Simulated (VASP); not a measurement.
# Co (P6_3/mmc) in VASP: a series of runs

The runs below take Co through single point, with PBE.

Program: VASP 6.6.1. These are calculated values, not measurements. Logs are shortened: lines on timing, memory, paths and dates and some standing lists are left out, and cuts for length are marked.

### 1 The cell of the first run

Symmetry: P6_3/mmc, No. 194, hexagonal system. Conventional cell: a = 2.458 Å, b = 2.458 Å, c = 3.961 Å, α = 90.00°, β = 90.00°, γ = 120.00°. Co (site symmetry -6m2) has 12 Co at 2.44 to 2.46 Å within 3.2 Å.

### 2 Single point, PBE

Contents of INCAR:

```
ALGO = Normal
EDIFF = 1E-6
ENCUT = 520
GGA = PE
ISIF = 2
ISMEAR = 1
LASPH = True
LCHARG = False
LREAL = False
LWAVE = False
NBANDS = 16
NELM = 60
PREC = Accurate
SIGMA = 0.6
```

Contents of KPOINTS:

```
k-points
0
Gamma
  15 15 8
```

Contents of POSCAR:

```
Co
1.0
    2.4583936733      0.0000000000      0.0000000000
   -1.2291968366      2.1290313736      0.0000000000
    0.0000000000      0.0000000000      3.9606917934
Co
2
Direct
    0.3333333333      0.6666666667      0.2500000000
    0.6666666667      0.3333333333      0.7500000000
```

Potentials or basis: VASP PAW PBE potentials, release 64 (Co).

Run with:

```console
> cat potpaw_PBE.64/Co/POTCAR > POTCAR
> mpirun -np 1 vasp_std > vasp.out
```

OUTCAR:

```text
EDIFF = 1E-6
   ENCUT = 520
   GGA = PE
   ISIF = 2
   ISMEAR = 1
   LASPH = True
   LREAL = False
   NELM = 60
   PREC = Accurate

 ion  position               nearest neighbor table
   1  0.333  0.667  0.250-   2 2.44   2 2.44   2 2.44   2 2.44   2 2.44   2 2.44
   2  0.667  0.333  0.750-   1 2.44   1 2.44   1 2.44   1 2.44   1 2.44   1 2.44

  LATTYP: Found a hexagonal cell.
 ALAT       =     2.4583936733
 C/A-ratio  =     1.6110893208

  Lattice vectors:

 A1 = (   2.4583936733,   0.0000000000,   0.0000000000)
 A2 = (  -1.2291968366,   2.1290313736,   0.0000000000)
 A3 = (   0.0000000000,   0.0000000000,   3.9606917934)

Analysis of symmetry for initial positions (statically):
=====================================================================
 Subroutine PRICEL returns:
 Original cell was already a primitive cell.

 Routine SETGRP: Setting up the symmetry group for a
 hexagonal supercell.

 Subroutine GETGRP returns: Found 24 space group operations
 (whereof 12 operations were pure point group operations)
 out of a pool of 24 trial point group operations.

The static configuration has the point symmetry D_3d.
 The point group associated with its full space group is D_6h.

Analysis of symmetry for dynamics (positions and initial velocities):
=====================================================================
 Subroutine PRICEL returns:
 Original cell was already a primitive cell.

 Routine SETGRP: Setting up the symmetry group for a
 hexagonal supercell.

 Subroutine GETGRP returns: Found 24 space group operations
 (whereof 12 operations were pure point group operations)
 out of a pool of 24 trial point group operations.

The dynamic configuration has the point symmetry D_3d.
 The point group associated with its full space group is D_6h.

 Subroutine INISYM returns: Found 24 space group operations
 (whereof 12 operations are pure point group operations),
 and found     1 'primitive' translations

----------------------------------------------------------------------------------------

                                     Primitive cell

  volume of cell :      20.7302

  direct lattice vectors                    reciprocal lattice vectors
     2.458393673  0.000000000  0.000000000     0.406769677  0.234848582  0.000000000
    -1.229196837  2.129031374  0.000000000     0.000000000  0.469697165  0.000000000
     0.000000000  0.000000000  3.960691793     0.000000000  0.000000000  0.252481145

  length of vectors
     2.458393673  2.458393673  3.960691793     0.469697165  0.469697165  0.252481145

  position of ions in fractional coordinates (direct lattice)
     0.333333333  0.666666667  0.250000000
     0.666666667  0.333333333  0.750000000

  ion indices of the primitive-cell ions
   primitive index   ion index
                 1           1
                 2           2

----------------------------------------------------------------------------------------

 KPOINTS: k-points

Automatic generation of k-mesh.
 Grid dimensions read from file:
 generate k-points for:   15   15    8

 Generating k-lattice:

  Cartesian coordinates                     Fractional coordinates (reciprocal lattice)
     0.027117978  0.015656572  0.000000000     0.066666667  0.000000000  0.000000000
     0.000000000  0.031313144  0.000000000     0.000000000  0.066666667  0.000000000
     0.000000000  0.000000000  0.031560143     0.000000000  0.000000000  0.125000000

  Length of vectors
     0.031313144  0.031313144  0.031560143

  Shift w.r.t. Gamma in fractional coordinates (k-lattice)
     0.000000000  0.000000000  0.000000000

 Subroutine IBZKPT returns following result:
 ===========================================

 Found    135 irreducible k-points:

 Following reciprocal coordinates:
            Coordinates               Weight
  0.000000  0.000000  0.000000      1.000000
  0.066667 -0.000000  0.000000      6.000000
  0.133333 -0.000000  0.000000      6.000000
  0.200000 -0.000000  0.000000      6.000000
  0.266667 -0.000000  0.000000      6.000000
  0.333333 -0.000000  0.000000      6.000000
[... 16 lines left out ...]
  0.333333  0.200000  0.000000     12.000000
  0.400000  0.200000  0.000000      6.000000
 [... further k-points ...]
   k-points           NKPTS =    135   k-points in BZ     NKDIM =    135   number of bands    NBANDS=     16
   number of dos      NEDOS =    301   number of ions     NIONS =      2
   total plane-waves  NPLWV =   9720
   dimension x,y,z NGX =    18 NGY =   18 NGZ =   30
   dimension x,y,z NGXF=    36 NGYF=   36 NGZF=   60
   ions per type =               2
   NGX,Y,Z   is equivalent  to a cutoff of  12.17, 12.17, 12.59 a.u.
   NGXF,Y,Z  is equivalent  to a cutoff of  24.34, 24.34, 25.18 a.u.
 SYSTEM =  unknown system
   PREC   = accura    normal or accurate (medium, high low for compatibility)
   ISTART =      0    job   : 0-new  1-cont  2-samecut
   ICHARG =      2    charge: 1-file 2-atom 10-const
   ISPIN  =      1    spin polarized calculation?
   LNONCOLLINEAR =      F non collinear calculations
   LSORBIT =      F    spin-orbit coupling
   LASPH  =      T    aspherical Exc in radial PAW
   ENCUT  =  520.0 eV  38.22 Ry    6.18 a.u.   4.57  4.57  7.36*2*pi/ulx,y,z
   NELM   =     60;   NELMIN=  2; NELMDL= -5     # of ELM steps
   EDIFF  = 0.1E-05   stopping-criterion for ELM
   LREAL  =      F    real-space projection
   EDIFFG = 0.1E-04   stopping-criterion for IOM
   NSW    =      0    number of steps for IOM
   IBRION =     -1    ionic relax: 0-MD 1-quasi-New 2-CG
   NFREE  =      0    steps in history (QN), initial steepest desc. (CG)
   ISIF   =      2    stress and relaxation
   ISYM   =      2    0-nonsym 1-usesym 2-fastsym
   POTIM  = 0.5000    time-step for ionic-motion
   TEBEG  =    0.0;   TEEND  =   0.0 temperature during run
   PSTRESS=    0.0 pullay stress
   NELECT =      18.0000    total number of electrons
   NUPDOWN=      -1.0000    fix difference up-down
   EMIN   =  10.00;   EMAX   =-10.00  energy-range for DOS
   EFERMI =   0.00;   METHOD = LEGACY
   ISMEAR =     1;   SIGMA  =   0.60  broadening in eV -4-tet -1-fermi 0-gaus
   EFERMI_NEDOS =   21; number of points for ismear=-14 and -15
   IALGO  =     38    algorithm
   IMIX   =      4    mixing-type and parameters
     AMIX     =   0.40;   BMIX     =  1.00
     AMIX_MAG =   1.60;   BMIX_MAG =  1.00
  volume/ion in A,a.u.               =      10.37        69.95
  Fermi-wavevector in a.u.,A,eV,Ry     =   1.561819  2.951411 33.188418  2.439280
  Thomas-Fermi vector in A             =   2.664829
   LORBIT       =      0    0 simple, 1 ext, 2 COOP (PROOUT), +10 PAW based schemes
   GGA     = PE    functional components
   LHFCALC =     F    Hartree Fock is set to
   AEXX    =    0.0000 exact exchange contribution
   IVDW    =     0    specifies the selected vdW correction
   LEPSILON=     F    determine dielectric tensor
   LRPA    =     F    only Hartree local field effects (RPA)
 non-spin polarized calculation
 Methfessel and Paxton  Order N= 1 SIGMA  =   0.60
  energy-cutoff  :      520.00
  volume of cell :       20.73
 maximum number of plane-waves:       578
   NGX =  9   NGY =  9   NGZ = 15

 number of electron      17.9999975 magnetization

 Free energy of the ion-electron system (eV)
  ---------------------------------------------------
  ext. energy  EPLUGINS =         0.00000000
  ---------------------------------------------------
  free energy    TOTEN  =       -13.69376808 eV

  energy without entropy =      -13.54246215  energy(sigma->0) =      -13.64333277

 E-fermi :  10.8245     XC(G=0): -13.6920

 val. band max:       10.8239307614   @ k =   0.0000   0.0000   0.0000
 cond. band min:      10.8264190918   @ k =   0.2000  -0.0000   0.3750
 fundamental gap:      0.0024883305
 Fermi energy:        10.8245488911

 k-point     1 :       0.0000    0.0000    0.0000
  band No.  band energies     occupation
      1       1.7301      2.00000
      2       5.9933      2.00000
      3       8.9643      2.00011
      4       8.9828      2.00013
      5       8.9828      2.00013
      6       9.3476      2.00274
[... 8 lines left out ...]
     15      36.3769      0.00000
     16      36.4263      0.00000

 k-point     2 :       0.0667   -0.0000    0.0000
  band No.  band energies     occupation
      1       1.8916      2.00000
      2       6.0968      2.00000
      3       8.7685      2.00001
      4       9.0637      2.00027
      5       9.1501      2.00057
      6       9.3063      2.00202
[... 8 lines left out ...]
     15      34.2522      0.00000
     16      34.6790      0.00000

 k-point     3 :       0.1333   -0.0000    0.0000
  band No.  band energies     occupation
      1       2.3658      2.00000
      2       6.3770      2.00000
      3       8.5144      2.00000
      4       8.9338      2.00008
      5       9.1585      2.00062
      6       9.2976      2.00189
[... 8 lines left out ...]
     15      32.6401      0.00000
     16      33.3069      0.00000

 k-point     4 :       0.2000   -0.0000    0.0000
  band No.  band energies     occupation
      1       3.1178      2.00000
      2       6.7246      2.00000
      3       8.2301      2.00000
      4       8.2587      2.00000
      5       9.0203      2.00018
      6       9.3458      2.00271
[... 8 lines left out ...]
     15      30.7707      0.00000
     16      32.5906      0.00000
[... 324 lines left out ...]
 k-point    22 :       0.2667    0.2000    0.0000
  band No.  band energies     occupation
      1       6.2704      2.00000
      2       7.0858      2.00000
      3       7.2383      2.00000
      4       7.6057      2.00000
      5       8.5895      2.00000
      6       9.1341      2.00050
[... 8 lines left out ...]
     15      22.1931     -0.00000
     16      28.0694      0.00000

 k-point    23 :       0.3333    0.2000    0.0000
  band No.  band energies     occupation
      1       6.7958      2.00000
      2       6.9659      2.00000
      3       7.0777      2.00000
      4       7.8205      2.00000
      5       8.5833      2.00000
      6       8.9454      2.00009
[... 8 lines left out ...]
     15      22.3790     -0.00000
     16      26.0476      0.00000

 k-point    24 :       0.4000    0.2000    0.0000
  band No.  band energies     occupation
      1       6.9261      2.00000
      2       6.9371      2.00000
      3       7.0141      2.00000
      4       7.9548      2.00000
      5       8.6121      2.00000
      6       8.8475      2.00003
[... 8 lines left out ...]
     15      22.8596      0.00000
     16      24.8259      0.00000

 [... further k-points ...]

------------------------ aborting loop because EDIFF is reached ----------------------------------------

  FORCE on cell =-STRESS in cart. coord.  units (eV):
  Direction    XX          YY          ZZ          XY          YZ          ZX
  --------------------------------------------------------------------------------------
  -------------------------------------------------------------------------------------
  Total       -0.0203412     -0.0203412     -0.1207759     -0.0000000      0.0000000      0.0000000
  in kB       -1.5721093     -1.5721093     -9.3343974     -0.0000000      0.0000000      0.0000000
  external PRESSURE =      -4.1595386 kB  Pullay stress =       0.0000000 kB

 VOLUME and BASIS-vectors are now :
 -----------------------------------------------------------------------------
  energy-cutoff  :      520.00
  volume of cell :       20.73
      direct lattice vectors                 reciprocal lattice vectors
     2.458393673  0.000000000  0.000000000     0.406769677  0.234848582  0.000000000
    -1.229196837  2.129031374  0.000000000     0.000000000  0.469697165  0.000000000
     0.000000000  0.000000000  3.960691793     0.000000000  0.000000000  0.252481145

 POSITION                                       TOTAL-FORCE (eV/Angst)
 -----------------------------------------------------------------------------------
     -0.00000      1.41935      0.99017        -0.000000     -0.000000      0.000000
      1.22920      0.70968      2.97052         0.000000      0.000000      0.000000
 -----------------------------------------------------------------------------------
    total drift:                               -0.000000     -0.000000     -0.000000

  FREE ENERGIE OF THE ION-ELECTRON SYSTEM (eV)
  ---------------------------------------------------
  free  energy   TOTEN  =       -13.6937680831 eV

  energy  without entropy=      -13.5424621508  energy(sigma->0) =      -13.64333277
```

Wall time 27 s (1 thread of Intel Xeon Platinum 8259CL at 2.50GHz (Skylake/Cascade Lake), shared host); peak memory 0.15 GiB.

Results:

- Free energy: -13.6938 eV
- Pressure: -0.4 GPa
- Band gap on the k mesh: zero (band 9 reaches 11.23 eV, above the bottom of band 10 at 9.68 eV)

Stress tensor (GPa, compression positive):
```
-0.16  0.00  0.00
 0.00 -0.16  0.00
 0.00  0.00 -0.93
```

Caveat: the run has no spin polarisation. Spin polarisation is off, so any magnetic state and its effect on volume and gap are missing.

### 3 Single point, PBE

Contents of INCAR:

```
PREC = Accurate ; ENCUT = 520
EDIFF = 1E-6 ; ISMEAR = 1
SIGMA = 1.0 ; LREAL = F
LASPH = T ; NELM = 60
ALGO = Normal ; ISIF = 2
LWAVE = F ; LCHARG = F
GGA = PE ; NBANDS = 16
```

Contents of KPOINTS:

```
regular mesh
0
Gamma
  15 15 8
```

POSCAR is that of step 2.

Potentials or basis: VASP PAW PBE potentials, release 64 (Co).

Run with:

```console
> cat potpaw_PBE.64/Co/POTCAR > POTCAR
> mpirun -np 1 vasp_std > vasp.out
```

OUTCAR:

```text
PREC = Accurate
   ENCUT = 520
   EDIFF = 1E-6
   ISMEAR = 1
   LREAL = F
   LASPH = T
   NELM = 60
   ISIF = 2
   GGA = PE

 ion  position               nearest neighbor table
   1  0.333  0.667  0.250-   2 2.44   2 2.44   2 2.44   2 2.44   2 2.44   2 2.44
   2  0.667  0.333  0.750-   1 2.44   1 2.44   1 2.44   1 2.44   1 2.44   1 2.44

  LATTYP: Found a hexagonal cell.
 ALAT       =     2.4583936733
 C/A-ratio  =     1.6110893208

  Lattice vectors:

 A1 = (   2.4583936733,   0.0000000000,   0.0000000000)
 A2 = (  -1.2291968366,   2.1290313736,   0.0000000000)
 A3 = (   0.0000000000,   0.0000000000,   3.9606917934)

Analysis of symmetry for initial positions (statically):
=====================================================================
 Subroutine PRICEL returns:
 Original cell was already a primitive cell.

 Routine SETGRP: Setting up the symmetry group for a
 hexagonal supercell.

 Subroutine GETGRP returns: Found 24 space group operations
 (whereof 12 operations were pure point group operations)
 out of a pool of 24 trial point group operations.

The static configuration has the point symmetry D_3d.
 The point group associated with its full space group is D_6h.

Analysis of symmetry for dynamics (positions and initial velocities):
=====================================================================
 Subroutine PRICEL returns:
 Original cell was already a primitive cell.

 Routine SETGRP: Setting up the symmetry group for a
 hexagonal supercell.

 Subroutine GETGRP returns: Found 24 space group operations
 (whereof 12 operations were pure point group operations)
 out of a pool of 24 trial point group operations.

[... 107 lines left out ...]
   ISIF   =      2    stress and relaxation
   ISYM   =      2    0-nonsym 1-usesym 2-fastsym
   POTIM  = 0.5000    time-step for ionic-motion
   TEBEG  =    0.0;   TEEND  =   0.0 temperature during run
   PSTRESS=    0.0 pullay stress
   NELECT =      18.0000    total number of electrons
   NUPDOWN=      -1.0000    fix difference up-down
   EMIN   =  10.00;   EMAX   =-10.00  energy-range for DOS
   EFERMI =   0.00;   METHOD = LEGACY
   ISMEAR =     1;   SIGMA  =   1.00  broadening in eV -4-tet -1-fermi 0-gaus
   EFERMI_NEDOS =   21; number of points for ismear=-14 and -15
   IALGO  =     38    algorithm
   IMIX   =      4    mixing-type and parameters
     AMIX     =   0.40;   BMIX     =  1.00
     AMIX_MAG =   1.60;   BMIX_MAG =  1.00
  volume/ion in A,a.u.               =      10.37        69.95
  Fermi-wavevector in a.u.,A,eV,Ry     =   1.561819  2.951411 33.188418  2.439280
  Thomas-Fermi vector in A             =   2.664829
   LORBIT       =      0    0 simple, 1 ext, 2 COOP (PROOUT), +10 PAW based schemes
   GGA     = PE    functional components
   LHFCALC =     F    Hartree Fock is set to
   AEXX    =    0.0000 exact exchange contribution
   IVDW    =     0    specifies the selected vdW correction
   LEPSILON=     F    determine dielectric tensor
   LRPA    =     F    only Hartree local field effects (RPA)
 non-spin polarized calculation
 Methfessel and Paxton  Order N= 1 SIGMA  =   1.00
  energy-cutoff  :      520.00
  volume of cell :       20.73
 maximum number of plane-waves:       578
   NGX =  9   NGY =  9   NGZ = 15

 number of electron      17.9999975 magnetization

 Free energy of the ion-electron system (eV)
  ---------------------------------------------------
  ext. energy  EPLUGINS =         0.00000000
  ---------------------------------------------------
  free energy    TOTEN  =       -13.80382754 eV

  energy without entropy =      -13.52711608  energy(sigma->0) =      -13.71159039

 E-fermi :  10.7852     XC(G=0): -13.6918

 val. band max:       10.7718653418   @ k =   0.3333   0.1333   0.2500
 cond. band min:      10.7870421068   @ k =   0.2667   0.1333   0.0000
 fundamental gap:      0.0151767651
 Fermi energy:        10.7851801669

 k-point     1 :       0.0000    0.0000    0.0000
  band No.  band energies     occupation
      1       1.7303      2.00000
      2       5.9962      2.00000
      3       8.9702      2.02773
      4       8.9845      2.02881
      5       8.9845      2.02881
      6       9.3493      2.06078
[... 433 lines left out ...]
      3       7.0159      2.00000
      4       7.9566      2.00047
      5       8.6167      2.00894
      6       8.8519      2.01972
[... 8 lines left out ...]
     15      22.8597     -0.00000
     16      24.8289     -0.00000

 [... further k-points ...]
[... 5 lines left out ...]
  --------------------------------------------------------------------------------------
  -------------------------------------------------------------------------------------
  Total        0.0349628      0.0349628     -0.1042295      0.0000000     -0.0000000      0.0000000
  in kB        2.7021670      2.7021670     -8.0555768      0.0000000     -0.0000000      0.0000000
  external PRESSURE =      -0.8837476 kB  Pullay stress =       0.0000000 kB

 VOLUME and BASIS-vectors are now :
 -----------------------------------------------------------------------------
  energy-cutoff  :      520.00
  volume of cell :       20.73
      direct lattice vectors                 reciprocal lattice vectors
     2.458393673  0.000000000  0.000000000     0.406769677  0.234848582  0.000000000
    -1.229196837  2.129031374  0.000000000     0.000000000  0.469697165  0.000000000
     0.000000000  0.000000000  3.960691793     0.000000000  0.000000000  0.252481145

 POSITION                                       TOTAL-FORCE (eV/Angst)
 -----------------------------------------------------------------------------------
     -0.00000      1.41935      0.99017        -0.000000      0.000000      0.000000
      1.22920      0.70968      2.97052         0.000000     -0.000000      0.000000
 -----------------------------------------------------------------------------------
    total drift:                               -0.000000     -0.000000     -0.000000

  FREE ENERGIE OF THE ION-ELECTRON SYSTEM (eV)
  ---------------------------------------------------
  free  energy   TOTEN  =       -13.8038275447 eV

  energy  without entropy=      -13.5271160834  energy(sigma->0) =      -13.71159039
```

It took 26 s on 1 thread of Intel Xeon Platinum 8259CL at 2.50GHz (Skylake/Cascade Lake), shared host; peak memory 0.15 GiB.

Results:

```
Free energy            : -13.8038 eV
Pressure               : -0.1 GPa
Band gap on the k mesh : zero (band 9 reaches 11.24 eV, above the bottom of band 10 at 9.69 eV)
```

Stress tensor (GPa, compression positive):
```
 0.27  0.00  0.00
 0.00  0.27  0.00
 0.00  0.00 -0.81
```

Levels at points of the mesh, in eV from the Fermi level:
| k point | band 6 | band 7 | band 8 | band 9 | band 10 | band 11 |
| --- | --- | --- | --- | --- | --- | --- |
| (0.00, 0.00, 0.00) | -1.44 | -1.44 | -1.06 | -1.06 | 0.04 | 0.19 |
| (0.00, 0.00, 0.50) | -1.88 | -1.88 | -1.88 | -0.15 | -0.15 | -0.15 |

Caveat: the run has no spin polarisation. Spin polarisation is off, so any magnetic state and its effect on volume and gap are missing.
